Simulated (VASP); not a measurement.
# Sc (Fm-3m) in VASP: a series of runs

Runs on Sc. Level: PBE. Tasks: single point.

All numbers are computed with VASP 6.6.1; they aren't measurements. Logs are shortened: lines on timing, memory, paths and dates and some standing lists are left out, and cuts for length are marked.

**1. The cell of the first run**

Symmetry: Fm-3m, No. 225, cubic system. The conventional cell has a = 4.683 Å, b = 4.683 Å, c = 4.683 Å, α = 90.00°, β = 90.00°, γ = 90.00°. Sc (site symmetry m-3m) has 12 Sc at 3.31 Å within 4.4 Å.

This isn't the form of Sc at room conditions, which is hcp.

**2. Single point, PBE**

INCAR

```
ALGO = Normal ; EDIFF = 1E-6
ENCUT = 520 ; GGA = PE
ISIF = 2 ; ISMEAR = -1
LASPH = T ; LCHARG = T
LELF = T ; LREAL = F
LVHAR = T ; LWAVE = F
NBANDS = 12 ; NELM = 100
PREC = Accurate ; SIGMA = 0.06122561905347299
```

KPOINTS

```
k-points
0
Gamma
  41 41 41
```

POSCAR

```
Sc
1.0
    0.0000000000      2.3414427009      2.3414427009
    2.3414427009      0.0000000000      2.3414427009
    2.3414427009      2.3414427009      0.0000000000
Sc
1
Direct
    0.0000000000      0.0000000000      0.0000000000
```

Potentials or basis: VASP PAW PBE potentials, release 64 (Sc_sv).

Run with:

```
$ cat potpaw_PBE.64/Sc_sv/POTCAR > POTCAR
$ mpirun -np 1 vasp_std > vasp.out
```

OUTCAR:

```text
EDIFF = 1E-6
   ENCUT = 520
   GGA = PE
   ISIF = 2
   ISMEAR = -1
   LASPH = T
   LREAL = F
   NELM = 100
   PREC = Accurate

 ion  position               nearest neighbor table
   1  0.000  0.000  0.000-

  LATTYP: Found a face centered cubic cell.
 ALAT       =     4.6828854018

  Lattice vectors:

 A1 = (   0.0000000000,   2.3414427009,   2.3414427009)
 A2 = (   2.3414427009,   0.0000000000,   2.3414427009)
 A3 = (   2.3414427009,   2.3414427009,   0.0000000000)

Analysis of symmetry for initial positions (statically):
=====================================================================
 Subroutine PRICEL returns:
 Original cell was already a primitive cell.

 Routine SETGRP: Setting up the symmetry group for a
 face centered cubic supercell.

 Subroutine GETGRP returns: Found 48 space group operations
 (whereof 48 operations were pure point group operations)
 out of a pool of 48 trial point group operations.

The static configuration has the point symmetry O_h .

Analysis of symmetry for dynamics (positions and initial velocities):
=====================================================================
 Subroutine PRICEL returns:
 Original cell was already a primitive cell.

 Routine SETGRP: Setting up the symmetry group for a
 face centered cubic supercell.

 Subroutine GETGRP returns: Found 48 space group operations
 (whereof 48 operations were pure point group operations)
 out of a pool of 48 trial point group operations.

The dynamic configuration has the point symmetry O_h .

 Subroutine INISYM returns: Found 48 space group operations
 (whereof 48 operations are pure point group operations),
 and found     1 'primitive' translations

----------------------------------------------------------------------------------------

                                     Primitive cell

  volume of cell :      25.6732

  direct lattice vectors                    reciprocal lattice vectors
     0.000000000  2.341442701  2.341442701    -0.213543556  0.213543556  0.213543556
     2.341442701  0.000000000  2.341442701     0.213543556 -0.213543556  0.213543556
     2.341442701  2.341442701  0.000000000     0.213543556  0.213543556 -0.213543556

  length of vectors
     3.311300023  3.311300023  3.311300023     0.369868288  0.369868288  0.369868288

  position of ions in fractional coordinates (direct lattice)
     0.000000000  0.000000000  0.000000000

  ion indices of the primitive-cell ions
   primitive index   ion index
                 1           1

[... 81 lines left out ...]
   PSTRESS=    0.0 pullay stress
   NELECT =      11.0000    total number of electrons
   NUPDOWN=      -1.0000    fix difference up-down
   EMIN   =  10.00;   EMAX   =-10.00  energy-range for DOS
   EFERMI =   0.00;   METHOD = LEGACY
   ISMEAR =    -1;   SIGMA  =   0.06  broadening in eV -4-tet -1-fermi 0-gaus
   EFERMI_NEDOS =   21; number of points for ismear=-14 and -15
   IALGO  =     38    algorithm
   IMIX   =      4    mixing-type and parameters
     AMIX     =   0.40;   BMIX     =  1.00
     AMIX_MAG =   1.60;   BMIX_MAG =  1.00
  volume/ion in A,a.u.               =      25.67       173.25
  Fermi-wavevector in a.u.,A,eV,Ry     =   1.234181  2.332264 20.724432  1.523203
  Thomas-Fermi vector in A             =   2.368881
   LORBIT       =      0    0 simple, 1 ext, 2 COOP (PROOUT), +10 PAW based schemes
   GGA     = PE    functional components
   LHFCALC =     F    Hartree Fock is set to
   AEXX    =    0.0000 exact exchange contribution
   IVDW    =     0    specifies the selected vdW correction
   LEPSILON=     F    determine dielectric tensor
   LRPA    =     F    only Hartree local field effects (RPA)
 non-spin polarized calculation
  energy-cutoff  :      520.00
  volume of cell :       25.67
 maximum number of plane-waves:       713
 NGX is ok and might be reduce to    28

 number of electron      11.0000000 magnetization

 Free energy of the ion-electron system (eV)
  ---------------------------------------------------
  ext. energy  EPLUGINS =         0.00000000
  ---------------------------------------------------
  free energy    TOTEN  =        -6.20784542 eV

  energy without entropy =       -6.18203251  energy(sigma->0) =       -6.19493896

 E-fermi :   3.5016     XC(G=0):  -9.7145

 val. band max:        3.5002129831   @ k =   0.4146   0.2683   0.0488
 cond. band min:       3.5018242173   @ k =  -0.4146   0.3902   0.1951
 fundamental gap:      0.0016112342
 Fermi energy:         3.5015941943

 k-point     1 :       0.0000    0.0000    0.0000
  band No.  band energies     occupation
      1     -46.0464      2.00000
      2     -24.4836      2.00000
      3     -24.4836      2.00000
      4     -24.4836      2.00000
      5      -1.6068      2.00000
      6       5.0246      0.00000
      7       5.0246      0.00000
      8       5.0246      0.00000
      9       6.3263      0.00000
     10       6.3263      0.00000
     11      15.7861      0.00000
     12      19.0106      0.00000
[... 331 lines left out ...]
 k-point    24 :       0.0732    0.0244    0.0000
  band No.  band energies     occupation
      1     -46.0441      2.00000
      2     -24.4989      2.00000
      3     -24.4868      2.00000
      4     -24.4856      2.00000
      5      -1.4904      2.00000
      6       4.9373      0.00000
      7       5.0679      0.00000
      8       5.0698      0.00000
      9       6.2671      0.00000
     10       6.3259      0.00000
     11      15.8787      0.00000
     12      18.1125      0.00000

 [... further k-points ...]

------------------------ aborting loop because EDIFF is reached ----------------------------------------

  FORCE on cell =-STRESS in cart. coord.  units (eV):
  Direction    XX          YY          ZZ          XY          YZ          ZX
  --------------------------------------------------------------------------------------
  -------------------------------------------------------------------------------------
  Total       -0.2992432     -0.2992432     -0.2992432     -0.0000000      0.0000000     -0.0000000
  in kB      -18.6747294    -18.6747294    -18.6747294     -0.0000000      0.0000000     -0.0000000
  external PRESSURE =     -18.6747294 kB  Pullay stress =       0.0000000 kB

 VOLUME and BASIS-vectors are now :
 -----------------------------------------------------------------------------
  energy-cutoff  :      520.00
  volume of cell :       25.67
      direct lattice vectors                 reciprocal lattice vectors
     0.000000000  2.341442701  2.341442701    -0.213543556  0.213543556  0.213543556
     2.341442701  0.000000000  2.341442701     0.213543556 -0.213543556  0.213543556
     2.341442701  2.341442701  0.000000000     0.213543556  0.213543556 -0.213543556

 POSITION                                       TOTAL-FORCE (eV/Angst)
 -----------------------------------------------------------------------------------
      0.00000      0.00000      0.00000         0.000000      0.000000     -0.000000
 -----------------------------------------------------------------------------------
    total drift:                               -0.000000     -0.000000     -0.000000

  FREE ENERGIE OF THE ION-ELECTRON SYSTEM (eV)
  ---------------------------------------------------
  free  energy   TOTEN  =        -6.2078454219 eV

  energy  without entropy=       -6.1820325077  energy(sigma->0) =       -6.19493896
```

stdout:

```text
POSCAR found type information on POSCAR Sc
 POSCAR found :  1 types and       1 ions
 scaLAPACK will be used
 LDA part: xc-table for (Slater+PW92), standard interpolation
 POSCAR, INCAR and KPOINTS ok, starting setup
 FFT: planning ... GRIDC
 FFT: planning ... GRID_SOFT
 FFT: planning ... GRID
 WAVECAR not read
 entering main loop
```

Wall time 10 min (1 thread of Intel Xeon 6975P-C (Granite Rapids), shared host); peak memory 0.61 GiB.

What came out:

- Free energy: -6.2078 eV
- Pressure: -1.9 GPa
- Band gap on the k mesh: zero (an odd number of electrons rules out a gap without spin polarisation)

Levels at points of the mesh, in eV from the Fermi level:
| k point | band 3 | band 4 | band 5 | band 6 | band 7 | band 8 |
| --- | --- | --- | --- | --- | --- | --- |
| (0.00, 0.00, 0.00) | -27.99 | -27.99 | -5.11 | 1.52 | 1.52 | 1.52 |

**3. Single point, PBE**

This run uses another cell than the first one, of 26.17 Å³/atom.

INCAR

```
PREC = Accurate ; ENCUT = 520
EDIFF = 1E-6 ; ISMEAR = -1
SIGMA = 0.06122561905347299 ; LREAL = False
LASPH = True ; NELM = 60
ALGO = Normal ; ISIF = 2
LWAVE = False ; LCHARG = True
GGA = PE ; LELF = True
LVHAR = True ; NBANDS = 12
```

KPOINTS

```
regular mesh
0
Gamma
  41 41 41
```

POSCAR

```
Sc
1.0
    0.0000000000      2.3563567508      2.3563567508
    2.3563567508      0.0000000000      2.3563567508
    2.3563567508      2.3563567508      0.0000000000
Sc
1
Direct
    0.0000000000      0.0000000000      0.0000000000
```

Potentials or basis: VASP PAW PBE potentials, release 64 (Sc_sv).

Run with:

```
$ cat potpaw_PBE.64/Sc_sv/POTCAR > POTCAR
$ mpirun -np 1 vasp_std > vasp.out
```

It took 10 min on 1 thread of Intel Xeon 6975P-C (Granite Rapids), shared host; peak memory 0.61 GiB.

It converged, with:

```yaml
Free_energy: -6.2010 eV
Pressure: -2.7 GPa
Band_gap_on_the_k_mesh: zero (an odd number of electrons rules out a gap without spin polarisation)
```

Levels at points of the mesh, in eV from the Fermi level:
| k point | band 3 | band 4 | band 5 | band 6 | band 7 | band 8 |
| --- | --- | --- | --- | --- | --- | --- |
| (0.00, 0.00, 0.00) | -28.05 | -28.05 | -5.07 | 1.50 | 1.50 | 1.50 |
